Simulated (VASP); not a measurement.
# Zr2Nb3Cu3: single point with PBE

Zr2Nb3Cu3:

```
Nb Cu Zr
1.0
     6.81858    0.05211   -0.05431
     0.05211    6.64796   -0.21491
    -0.05431   -0.21491    6.48614
Nb Cu Zr
6 6 4
Direct
  0.82266 0.83211 0.30069
  0.05837 0.51428 0.48901
  0.80757 0.81115 0.72293
  0.06376 0.03417 0.00324
  0.25907 0.80161 0.69881
  0.83360 0.31402 0.23511
  0.26939 0.32239 0.76815
  0.08391 0.07635 0.45998
  0.64415 0.58822 0.98109
  0.29318 0.30668 0.18255
  0.01564 0.56646 0.98000
  0.55763 0.02619 0.00813
  0.48951 0.06959 0.44158
  0.82629 0.26814 0.72919
  0.30752 0.73577 0.18262
  0.56063 0.53093 0.49266
```

- Program: VASP 6.6.1
- Task: single point
- Functional: PBE
- Potentials or basis: VASP PAW PBE potentials, release 64 (Nb_sv, Cu, Zr_sv)
- Cutoff: 400 eV
- k mesh: 1 × 1 × 1, shifted
- Occupations: fermi-dirac, width 0.05 eV
- Spin: no spin polarisation
- Dipole correction: no
- Further INCAR settings: LREAL = Auto; ALGO = Normal; EDIFF = 1e-06; NBANDS = 110; ISYM = -1

```
Pressure      : -5.3 GPa
Largest force : 1.368 eV/Å
```

Forces on the atoms (eV/Å):
```
Nb   0.470 -0.254 -0.955
Nb   0.944  0.603 -0.174
Nb   0.095  0.499 -0.070
Nb  -0.389 -0.854  0.492
Nb  -0.176 -0.017 -0.019
Nb  -0.692 -0.397 -0.385
Cu   0.316 -0.396  0.093
Cu   0.342  0.129  0.257
Cu  -0.548 -0.224  0.189
Cu   0.322  0.702  0.066
Cu  -0.152 -0.059 -0.085
Cu   0.019  0.025 -0.240
Zr  -0.158  1.018  0.900
Zr  -0.322 -0.777 -0.173
Zr   0.173 -0.307 -0.005
Zr  -0.245  0.307  0.108
```

Stress tensor (GPa, compression positive):
```
-5.96  0.77  0.93
 0.77 -3.89 -1.01
 0.93 -1.01 -6.17
```

Levels at points of the mesh, in eV from the Fermi level:
```csv
k point,band 92,band 93,band 94,band 95,band 96,band 97,band 98,band 99,band 100,band 101
"(0.25, 0.25, 0.25)",-0.69,-0.53,-0.26,-0.16,-0.09,0.09,0.19,0.29,0.56,0.64
```

It used 91 s of CPU time on 1 thread of Intel Xeon 8259CL (shared host).

Caveat: the atoms stand as in a frame of molecular dynamics.
